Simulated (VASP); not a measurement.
Hf7InO15 (a cell with a defect): single point with PBE

System: Hf7InO15 (a cell with a defect).

```xyz
23
Lattice="0.0000 5.0697 5.1017 5.2943 0.0000 5.1017 5.2943 5.0697 0.0000" Properties=species:S:1:pos:R:3 pbc="T T T"
Hf    0.1857    1.3691    1.2904
Hf    7.8106    6.3717    3.7921
Hf    7.7363    6.4293    8.9489
Hf    2.7868    3.6879    1.2953
Hf    2.6800    3.6417    6.3114
Hf    5.1118    3.6619    3.8208
Hf   10.4549    8.6850    9.0853
In    5.4918    6.4401    6.2869
O     2.1193    0.4179    1.8521
O     7.1746    5.4029    7.0675
O     5.9784    5.4204    4.3228
O     6.0148    5.4188    9.5779
O     3.8724    2.3423    2.5326
O     9.2562    7.6812    7.5934
O     4.0292    2.3016    5.1070
O     3.9963    7.3684    5.0732
O     6.6814    2.7409    5.0659
O     6.7116    7.7774    5.0466
O     1.2074    2.7917    2.5214
O     6.5529    7.8790    7.6229
O     4.5727    4.7111    1.8359
O     8.6971    4.6792    4.3677
O     3.3594    4.6913    4.5009
```

| Item | Value |
| --- | --- |
| Program | VASP 6.6.1 |
| Task | single point |
| Functional | PBE |
| Potentials or basis | VASP PAW PBE potentials, release 64 (Hf_pv, In_d, O) |
| Cutoff | 520 eV |
| k mesh | 1 × 1 × 1 |
| Occupations | fermi-dirac, width 0.01 eV |
| Spin | no spin polarisation |
| Dipole correction | no |
| Charge | 1 |
| Further INCAR settings | ALGO = Normal; EDIFF = 1e-06; NBANDS = 104; NELECT = 172.0 |

| Quantity | Value |
| --- | --- |
| Largest force | 0.171 eV/Å |

Forces on the atoms (eV/Å):
```
Hf   0.040  0.023 -0.040
Hf  -0.038  0.004 -0.019
Hf  -0.080 -0.011  0.063
Hf   0.023 -0.027  0.010
Hf  -0.087 -0.085 -0.042
Hf  -0.009 -0.007 -0.019
Hf  -0.016 -0.079  0.076
In  -0.020 -0.002  0.008
O   -0.026 -0.036  0.035
O    0.115 -0.102  0.055
O    0.050 -0.092 -0.090
O    0.039 -0.014  0.002
O   -0.099  0.077  0.080
O    0.002  0.050 -0.005
O    0.020  0.039 -0.001
O   -0.081  0.113 -0.099
O    0.017 -0.046  0.007
O    0.074  0.084 -0.072
O   -0.013 -0.036 -0.016
O    0.066  0.069  0.083
O   -0.028  0.031 -0.007
O    0.033  0.039 -0.014
O    0.018  0.007  0.002
```

Levels at points of the mesh, in eV from the Fermi level:
```tsv
k point	band 82	band 83	band 84	band 85	band 86	band 87	band 88	band 89	band 90	band 91
(0.00, 0.00, 0.00)	-0.86	-0.85	-0.62	-0.50	-0.26	2.11	4.16	4.26	4.60	4.68
```

Run time: 86 s on 1 thread of Intel Xeon 8481C, with other jobs on the host, peak memory 0.41 GiB.

Caveat: the k points lie up to 1.06 Å⁻¹ apart, too coarse for converged energies, forces and pressures; the cell carries a net charge on a neutralising background, which shifts energy and pressure; the cell is charged against a uniform background, so pressure and absolute levels hang on convention; spin-orbit coupling is left out, which moves the levels of the heavy elements.
